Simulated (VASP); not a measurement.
Wanted: the native input for a VASP 6.6.1 run.

```yaml
Task: single point
Functional: PBE
Potentials_or_basis: VASP PAW PBE potentials, release 64 (Ti_sv, H)
Cutoff: 500 eV
k_mesh: 10 × 10 × 10
Occupations: gaussian, width 0.1 eV
Spin: no spin polarisation
Dipole_correction: no
Further_INCAR_settings: ALGO = Normal; EDIFF = 1e-06; NBANDS = 34
```

The structure of Ti4H3 lies in POSCAR:

```
Ti4H3
1.0
   -2.6626487920      2.6626487920      2.6626487920
    2.6626487920     -2.6626487920      2.6626487920
    2.6626487920      2.6626487920     -2.6626487920
Ti H
4 3
Direct
    0.3746601661      0.3746601661      0.3746601661
    0.0000000000      0.0000000000      0.6253398339
    0.0000000000      0.6253398339      0.0000000000
    0.6253398339      0.0000000000      0.0000000000
    0.0000000000      0.5000000000      0.5000000000
    0.5000000000      0.0000000000      0.5000000000
    0.5000000000      0.5000000000      0.0000000000
```

The cell was generated, and may not be a known phase.

The input as run:

INCAR

```
  PREC = Accurate
  ENCUT = 500
  EDIFF = 1E-6
  ISMEAR = 0
  SIGMA = 0.1
  LREAL = False
  LASPH = True
  NELM = 120
  ALGO = Normal
  ISIF = 2
  LWAVE = False
  LCHARG = False
  GGA = PE
  NBANDS = 34
  GGA_COMPAT = False
```

KPOINTS

```
regular mesh
0
Gamma
  10 10 10
```

Potentials or basis: VASP PAW PBE potentials, release 64 (Ti_sv, H).

The run is started by

```bash
$ cat potpaw_PBE.64/Ti_sv/POTCAR potpaw_PBE.64/H/POTCAR > POTCAR
$ mpirun -np 1 vasp_std > vasp.out
```

It gave:

The pressure is -0.3 GPa and the largest force is 0.003 eV/Å. The band gap on the k mesh is zero (an odd number of electrons rules out a gap without spin polarisation).

Caveat: an odd number of electrons without spin polarisation forces a metal; a magnetic or distorted state may lie lower.

It took 2.9 min on 1 thread of Intel(R) Xeon(R) Processor (Emerald Rapids), with other jobs on the host, peak memory 0.25 GiB.
